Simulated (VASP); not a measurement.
A run of VASP 6.6.1 is set up as follows.

The input INCAR:

```
SYSTEM = WSe2
PREC = Accurate
ENCUT = 500
EDIFF = 1E-6
ISMEAR = 0
SIGMA = 0.05
LREAL = .False.
LASPH = .True.
NELM = 120
ALGO = Normal
ISIF = 2
LWAVE = .False.
LCHARG = .False.
GGA = PS
NBANDS = 20
GGA_COMPAT = .False.
```

KPOINTS

```
regular mesh
0
Gamma
  12 12 2
  0 0 0
```

The input POSCAR:

```
WSe2
1.0
    3.3179375931      0.0000000000      0.0000000000
   -1.6589687966      2.8734182438      0.0000000000
    0.0000000000      0.0000000000     16.6581424200
W Se
1 2
Direct
    0.0054659671      0.0053409914      0.0001304895
    0.3386860929      0.6728032086      0.0986602218
    0.3225146066      0.6551891333      0.9012092887
```

Potentials or basis: VASP PAW PBE potentials, release 64 (W_sv, Se).

Launch:

```bash
$ cat potpaw_PBE.64/W_sv/POTCAR potpaw_PBE.64/Se/POTCAR > POTCAR
$ mpirun -np 1 vasp_std > vasp.out
```

(1) Predict the largest force.

(2) What does it give for the band gap on the k mesh?

Answers

(1) 0.553 eV/Å.

(2) 1.48 eV.

Caveat: there is no dipole correction, which matters where the two faces differ; the PAW data sets were made with another functional, which shifts forces and pressure a little; spin-orbit coupling is left out, which moves the levels of the heavy elements.

The PBEsol single point behind this (3 atoms in its input) took 11 min on one MPI rank of virtual AMD Turin. The host was shared with other jobs.
